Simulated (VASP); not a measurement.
# Ba (P4/mmm) in VASP: single point with PBEsol

Aim: the single point of Ba with PBEsol.

All numbers are computed with VASP 6.6.1; they aren't measurements. Logs are shortened: lines on timing, memory, paths and dates and some standing lists are left out, and cuts for length are marked.

## Step 1: The cell of the first run

Symmetry: P4/mmm, No. 123, tetragonal system. Conventional cell: a = 4.035 Å, b = 4.035 Å, c = 3.976 Å, α = 90.00°, β = 90.00°, γ = 90.00°. Within 5.2 Å of Ba (site symmetry 4/mmm) lie 6 Ba at 3.98 to 4.04 Å.

## Step 2: Single point, PBEsol (strain +0.030 along x and y, +0.015 along z)

INCAR

```
  PREC = Accurate
  ENCUT = 500
  EDIFF = 1E-6
  ISMEAR = 0
  SIGMA = 0.15
  LREAL = False
  LASPH = True
  NELM = 120
  ALGO = Normal
  ISIF = 2
  LWAVE = False
  LCHARG = True
  GGA = PS
  LELF = True
  LVHAR = True
  NBANDS = 11
  GGA_COMPAT = False
```

KPOINTS

```
Automatic mesh
0
Gamma
  12 12 12
```

POSCAR

```
Ba
1.0
    4.0352490667      0.0000000000      0.0000000000
    0.0000000000      4.0352490667      0.0000000000
    0.0000000000      0.0000000000      3.9764833036
Ba
1
Direct
    0.0000000000      0.0000000000      0.0000000000
```

Potentials or basis: VASP PAW PBE potentials, release 64 (Ba_sv).

Command:

```bash
$ cat potpaw_PBE.64/Ba_sv/POTCAR > POTCAR
$ mpirun -np 1 vasp_std > vasp.out
```

OUTCAR:

```text
PREC = Accurate
   ENCUT = 500
   EDIFF = 1E-6
   ISMEAR = 0
   LREAL = False
   LASPH = True
   NELM = 120
   ISIF = 2
   GGA = PS

 ion  position               nearest neighbor table
   1  0.000  0.000  0.000-

  LATTYP: Found a simple tetragonal cell.
 ALAT       =     4.0352490667
 C/A-ratio  =     0.9854368932

  Lattice vectors:

 A1 = (   4.0352490667,   0.0000000000,   0.0000000000)
 A2 = (   0.0000000000,   4.0352490667,   0.0000000000)
 A3 = (   0.0000000000,   0.0000000000,   3.9764833036)

Analysis of symmetry for initial positions (statically):
=====================================================================
 Subroutine PRICEL returns:
 Original cell was already a primitive cell.

 Routine SETGRP: Setting up the symmetry group for a
 simple tetragonal supercell.

 Subroutine GETGRP returns: Found 16 space group operations
 (whereof 16 operations were pure point group operations)
 out of a pool of 16 trial point group operations.

The static configuration has the point symmetry D_4h.

Analysis of symmetry for dynamics (positions and initial velocities):
=====================================================================
 Subroutine PRICEL returns:
 Original cell was already a primitive cell.

 Routine SETGRP: Setting up the symmetry group for a
 simple tetragonal supercell.

 Subroutine GETGRP returns: Found 16 space group operations
 (whereof 16 operations were pure point group operations)
 out of a pool of 16 trial point group operations.

The dynamic configuration has the point symmetry D_4h.

 Subroutine INISYM returns: Found 16 space group operations
 (whereof 16 operations are pure point group operations),
 and found     1 'primitive' translations

----------------------------------------------------------------------------------------

                                     Primitive cell

  volume of cell :      64.7500

  direct lattice vectors                    reciprocal lattice vectors
     4.035249067  0.000000000  0.000000000     0.247816178  0.000000000  0.000000000
     0.000000000  4.035249067  0.000000000     0.000000000  0.247816178  0.000000000
     0.000000000  0.000000000  3.976483304     0.000000000  0.000000000  0.251478486

  length of vectors
     4.035249067  4.035249067  3.976483304     0.247816178  0.247816178  0.251478486

  position of ions in fractional coordinates (direct lattice)
     0.000000000  0.000000000  0.000000000

  ion indices of the primitive-cell ions
   primitive index   ion index
                 1           1

----------------------------------------------------------------------------------------

 KPOINTS: Automatic mesh

Automatic generation of k-mesh.
 Grid dimensions read from file:
 generate k-points for:   12   12   12

 Generating k-lattice:

  Cartesian coordinates                     Fractional coordinates (reciprocal lattice)
     0.020651348  0.000000000  0.000000000     0.083333333  0.000000000  0.000000000
     0.000000000  0.020651348  0.000000000     0.000000000  0.083333333  0.000000000
     0.000000000  0.000000000  0.020956540     0.000000000  0.000000000  0.083333333

  Length of vectors
     0.020651348  0.020651348  0.020956540

  Shift w.r.t. Gamma in fractional coordinates (k-lattice)
     0.000000000  0.000000000  0.000000000

 Subroutine IBZKPT returns following result:
 ===========================================

 Found    196 irreducible k-points:

 Following reciprocal coordinates:
            Coordinates               Weight
  0.000000  0.000000  0.000000      1.000000
  0.083333  0.000000  0.000000      4.000000
  0.166667  0.000000  0.000000      4.000000
  0.250000  0.000000  0.000000      4.000000
  0.333333  0.000000  0.000000      4.000000
  0.416667  0.000000  0.000000      4.000000
[... 16 lines left out ...]
  0.333333  0.333333  0.000000      4.000000
  0.416667  0.333333  0.000000      8.000000
 [... further k-points ...]
   k-points           NKPTS =    196   k-points in BZ     NKDIM =    196   number of bands    NBANDS=     11
   number of dos      NEDOS =    301   number of ions     NIONS =      1
   total plane-waves  NPLWV =  27000
   dimension x,y,z NGX =    30 NGY =   30 NGZ =   30
   dimension x,y,z NGXF=    60 NGYF=   60 NGZF=   60
   ions per type =               1
   NGX,Y,Z   is equivalent  to a cutoff of  12.36, 12.36, 12.54 a.u.
   NGXF,Y,Z  is equivalent  to a cutoff of  24.72, 24.72, 25.08 a.u.
 SYSTEM =  unknown system
   PREC   = accura    normal or accurate (medium, high low for compatibility)
   ISTART =      0    job   : 0-new  1-cont  2-samecut
   ICHARG =      2    charge: 1-file 2-atom 10-const
   ISPIN  =      1    spin polarized calculation?
   LNONCOLLINEAR =      F non collinear calculations
   LSORBIT =      F    spin-orbit coupling
   LASPH  =      T    aspherical Exc in radial PAW
   ENCUT  =  500.0 eV  36.75 Ry    6.06 a.u.   7.36  7.36  7.25*2*pi/ulx,y,z
   NELM   =    120;   NELMIN=  2; NELMDL= -5     # of ELM steps
   EDIFF  = 0.1E-05   stopping-criterion for ELM
   LREAL  =      F    real-space projection
   EDIFFG = 0.1E-04   stopping-criterion for IOM
   NSW    =      0    number of steps for IOM
   IBRION =     -1    ionic relax: 0-MD 1-quasi-New 2-CG
   NFREE  =      0    steps in history (QN), initial steepest desc. (CG)
   ISIF   =      2    stress and relaxation
   ISYM   =      2    0-nonsym 1-usesym 2-fastsym
   POTIM  = 0.5000    time-step for ionic-motion
   TEBEG  =    0.0;   TEEND  =   0.0 temperature during run
   PSTRESS=    0.0 pullay stress
   NELECT =      10.0000    total number of electrons
   NUPDOWN=      -1.0000    fix difference up-down
   EMIN   =  10.00;   EMAX   =-10.00  energy-range for DOS
   EFERMI =   0.00;   METHOD = LEGACY
   ISMEAR =     0;   SIGMA  =   0.15  broadening in eV -4-tet -1-fermi 0-gaus
   EFERMI_NEDOS =   21; number of points for ismear=-14 and -15
   IALGO  =     38    algorithm
   IMIX   =      4    mixing-type and parameters
     AMIX     =   0.40;   BMIX     =  1.00
     AMIX_MAG =   1.60;   BMIX_MAG =  1.00
  volume/ion in A,a.u.               =      64.75       436.95
  Fermi-wavevector in a.u.,A,eV,Ry     =   0.878338  1.659818 10.496584  0.771477
  Thomas-Fermi vector in A             =   1.998410
   LORBIT       =      0    0 simple, 1 ext, 2 COOP (PROOUT), +10 PAW based schemes
   GGA     = PS    functional components
   LHFCALC =     F    Hartree Fock is set to
   AEXX    =    0.0000 exact exchange contribution
   IVDW    =     0    specifies the selected vdW correction
   LEPSILON=     F    determine dielectric tensor
   LRPA    =     F    only Hartree local field effects (RPA)
 non-spin polarized calculation
 Gauss-broadening in eV      SIGMA  =   0.15
  energy-cutoff  :      500.00
  volume of cell :       64.75
 maximum number of plane-waves:      1679
 NGX is ok and might be reduce to    30

 number of electron      10.0000000 magnetization

 number of electron       9.9999999 magnetization

 Free energy of the ion-electron system (eV)
  ---------------------------------------------------
  ext. energy  EPLUGINS =         0.00000000
  ---------------------------------------------------
  free energy    TOTEN  =        -1.82750183 eV

  energy without entropy =       -1.81937952  energy(sigma->0) =       -1.82344067

 E-fermi :   1.3800     XC(G=0):  -7.4008

 val. band max:        1.3749949109   @ k =   0.5000   0.0000   0.2500
 cond. band min:       1.4109887603   @ k =   0.2500   0.0000   0.5000
 fundamental gap:      0.0359938494
 Fermi energy:         1.3800415800

 k-point     1 :       0.0000    0.0000    0.0000
  band No.  band energies     occupation
      1     -27.8034      2.00000
      2     -12.6707      2.00000
      3     -12.6707      2.00000
      4     -12.6353      2.00000
      5      -1.2118      2.00000
      6       1.4115      0.76712
      7       1.4185      0.71681
      8       5.9765      0.00000
      9       6.0696      0.00000
     10       6.0696      0.00000
     11       8.6046      0.00000

 k-point     2 :       0.0833    0.0000    0.0000
  band No.  band energies     occupation
      1     -27.8003      2.00000
      2     -12.7142      2.00000
      3     -12.6670      2.00000
      4     -12.6317      2.00000
      5      -1.1135      2.00000
      6       1.4429      0.55329
      7       1.5124      0.21217
      8       5.7217      0.00000
      9       5.8261      0.00000
     10       6.0843      0.00000
     11       8.1642      0.00000

 k-point     3 :       0.1667    0.0000    0.0000
  band No.  band energies     occupation
      1     -27.7919      2.00000
      2     -12.8305      2.00000
      3     -12.6570      2.00000
      4     -12.6219      2.00000
      5      -0.8424      2.00000
      6       1.5277      0.16392
      7       1.7722      0.00022
      8       5.1961      0.00000
      9       5.3151      0.00000
     10       6.1251      0.00000
     11       7.4012      0.00000

 k-point     4 :       0.2500    0.0000    0.0000
  band No.  band energies     occupation
      1     -27.7803      2.00000
      2     -12.9834      2.00000
      3     -12.6432      2.00000
      4     -12.6083      2.00000
      5      -0.4552      2.00000
      6       1.6512      0.01056
      7       2.0896      0.00000
      8       4.6668      0.00000
      9       4.7947      0.00000
     10       6.1823      0.00000
     11       6.8411      0.00000
[... 239 lines left out ...]
 k-point    22 :       0.5000    0.2500    0.0000
  band No.  band energies     occupation
      1     -27.7345      2.00000
      2     -13.2288      2.00000
      3     -12.9116      2.00000
      4     -12.5554      2.00000
      5       1.1618      1.96036
      6       1.3324      1.34681
      7       2.8882      0.00000
      8       4.1589      0.00000
      9       4.2300      0.00000
     10       5.2038      0.00000
     11       7.5983      0.00000

 k-point    23 :       0.3333    0.3333    0.0000
  band No.  band energies     occupation
      1     -27.7347      2.00000
      2     -13.0780      2.00000
      3     -13.0643      2.00000
      4     -12.5557      2.00000
      5       0.7778      2.00000
      6       1.6206      0.02334
      7       3.5197      0.00000
      8       3.6641      0.00000
      9       4.6008      0.00000
     10       4.7850      0.00000
     11       7.4338      0.00000

 k-point    24 :       0.4167    0.3333    0.0000
  band No.  band energies     occupation
      1     -27.7263      2.00000
      2     -13.1715      2.00000
      3     -13.0564      2.00000
      4     -12.5460      2.00000
      5       0.8188      2.00000
      6       1.6054      0.03358
      7       3.6004      0.00000
      8       4.1229      0.00000
      9       4.4256      0.00000
     10       4.7841      0.00000
     11       7.3808      0.00000

 [... further k-points ...]

------------------------ aborting loop because EDIFF is reached ----------------------------------------

  FORCE on cell =-STRESS in cart. coord.  units (eV):
  Direction    XX          YY          ZZ          XY          YZ          ZX
  --------------------------------------------------------------------------------------
  -------------------------------------------------------------------------------------
  Total       -0.4072057     -0.4072057     -0.2519476      0.0000000      0.0000000      0.0000000
  in kB      -10.0759181    -10.0759181     -6.2342035      0.0000000      0.0000000      0.0000000
  external PRESSURE =      -8.7953466 kB  Pullay stress =       0.0000000 kB

 VOLUME and BASIS-vectors are now :
 -----------------------------------------------------------------------------
  energy-cutoff  :      500.00
  volume of cell :       64.75
      direct lattice vectors                 reciprocal lattice vectors
     4.035249067  0.000000000  0.000000000     0.247816178  0.000000000  0.000000000
     0.000000000  4.035249067  0.000000000     0.000000000  0.247816178  0.000000000
     0.000000000  0.000000000  3.976483304     0.000000000  0.000000000  0.251478486

 POSITION                                       TOTAL-FORCE (eV/Angst)
 -----------------------------------------------------------------------------------
      0.00000      0.00000      0.00000         0.000000      0.000000      0.000000
 -----------------------------------------------------------------------------------
    total drift:                               -0.000000      0.000000     -0.000000

  FREE ENERGIE OF THE ION-ELECTRON SYSTEM (eV)
  ---------------------------------------------------
  free  energy   TOTEN  =        -1.8275018289 eV

  energy  without entropy=       -1.8193795187  energy(sigma->0) =       -1.82344067
```

Run time: 72 s. Hardware: 1 thread of Intel Xeon (Emerald Rapids), shared host; peak memory 0.26 GiB.

What came out:

- Free energy: -1.8275 eV
- Pressure: -0.9 GPa
- Band gap on the k mesh: zero (bands 5 and 6 overlap by 0.13 eV)

Levels at points of the mesh, in eV from the Fermi level:
```
           k point  band 1  band 2  band 3  band 4  band 5  band 6  band 7  band 8  band 9  band 10
(0.00, 0.00, 0.00)  -29.18  -14.05  -14.05  -14.02   -2.59    0.03    0.04    4.60    4.69     4.69
(0.50, 0.00, 0.00)  -29.14  -14.65  -14.00  -13.96   -0.81    0.55    0.69    2.51    2.64     4.92
(0.50, 0.50, 0.00)  -29.09  -14.57  -14.57  -13.91   -0.89    0.53    3.09    3.09    3.09     3.09
(0.00, 0.00, 0.50)  -29.13  -14.69  -13.99  -13.99   -0.74    0.62    0.75    2.46    2.46     4.86
(0.50, 0.00, 0.50)  -29.08  -14.61  -14.55  -13.93   -0.91    0.62    2.91    3.00    3.16     3.18
(0.50, 0.50, 0.50)  -29.04  -14.53  -14.48  -14.48   -0.03   -0.03    0.06    3.93    6.13     6.21
```

Caveat: the cell differs from its parent crystal (strain +0.030 along x and y, +0.015 along z); the PAW data sets were made with another functional, which shifts forces and pressure a little; spin-orbit coupling is left out, which moves the levels of the heavy elements.

The gap in the log of VASP goes by the Fermi energy; the results here count the filled bands.